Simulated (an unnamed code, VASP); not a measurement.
## Two plane-wave programs on Zr3W4Se

Contents of INCAR:

```
SYSTEM = Zr3W4Se
PREC = Accurate
ENCUT = 600
EDIFF = 1E-6
ISMEAR = 0
SIGMA = 0.2
LREAL = .FALSE.
LASPH = .TRUE.
NELM = 100
ALGO = Normal
ISIF = 3
LWAVE = .FALSE.
LCHARG = .FALSE.
GGA = PE
IBRION = 2
NSW = 36
EDIFFG = -0.08
```

File KPOINTS:

```
Automatic mesh
0
G
  5 5 2
  0 0 0
```

POSCAR

```
Zr3W4Se
1.0
    3.2200000000      0.0000000000      0.0000000000
    0.0000000000      3.2200000000      0.0000000000
    0.0000000000      0.0000000000     13.6500000000
Zr W Se
3 4 1
Direct
    0.5000000000      0.5000000000      0.8650000000
    0.0000000000      0.0000000000      0.2750000000
    0.5000000000      0.5000000000      0.1350000000
    0.5000000000      0.5000000000      0.4050000000
    0.0000000000      0.0000000000      0.5150000000
    0.5000000000      0.5000000000      0.6250000000
    0.0000000000      0.0000000000      0.7350000000
    0.0000000000      0.0000000000      0.0000000000
```

Input for the unnamed code:

```yaml
crystal:
  lattice:
    - [3.22, 0.0, 0.0]
    - [0.0, 3.22, 0.0]
    - [0.0, 0.0, 13.65]
  atoms:
    - { symbol: Zr, position: [0.5, 0.5, 0.865] }
    - { symbol: Zr, position: [0.0, 0.0, 0.275] }
    - { symbol: Zr, position: [0.5, 0.5, 0.135] }
    - { symbol: W, position: [0.5, 0.5, 0.405] }
    - { symbol: W, position: [0.0, 0.0, 0.515] }
    - { symbol: W, position: [0.5, 0.5, 0.625] }
    - { symbol: W, position: [0.0, 0.0, 0.735] }
    - { symbol: Se, position: [0.0, 0.0, 0.0] }
basis:
  ecutwfc: 420
kpoints:
  mp_grid: { grid: [5, 5, 2] }
hamiltonian:
  xc: pbe
scf:
  occupations: { method: gaussian, width: 0.2 }
  lower_state_search: "off"
output:
  forces: true
  stress: true
  eigenvalues: true
relax:
  adjacent_minimum: "off"
  f_tol: 0.08
  max_steps: 16
  cell: { stress_tol: 0.8 }
```

Alike in both runs: task relaxation of cell and atoms; functional PBE; k mesh 5 × 5 × 2; occupations gaussian, width 0.2 eV; no spin polarisation.

```csv
,VASP,unnamed code
version,VASP 6.6.1,unnamed code
potentials or method,"VASP PAW PBE potentials, release 64 (Zr_sv, W_sv, Se)","scalar-relativistic, plane waves, PAW"
plane-wave cutoff (eV),600,420
valence electrons in the cell,98,108
```

VASP gave:

```
gap on the k mesh at the Fermi level, each at its own relaxed structure (eV)  : none
relaxed volume (Å³/atom)                                                      : 18.74
relaxed length of the cell vector where the two differ most in proportion (Å) : 14.339
```

Problem. What did the unnamed code give for the same quantities?

Solution. gap on the k mesh at the Fermi level, each at its own relaxed structure (eV): none; relaxed volume (Å³/atom): 18.73; relaxed length of the cell vector where the two differ most in proportion (Å): 14.354.

A gap of «none» marks a metal or a gap that the smearing closes. VASP's potentials hold 98 valence electrons a cell and the unnamed code's 108, so a difference there can come from the potentials and not from the codes.

The k mesh is coarse, so the values compare programs but aren't converged. Spin-orbit coupling is off throughout.

How long it took:

- unnamed code: 64 s of wall time on 1 thread of an Intel Xeon 6975P-C (Granite Rapids), started by `dft run input.yaml --threads 1 --pin off --max-ram 2560MiB --backend cpu --events-out ev --progress --plain --runs-dir out`.

Each run was timed once on a shared host, so it is rough. The unnamed code's time covers its whole relaxation, of 7 steps. The unnamed code was a development build. These times show the scale of the cost.
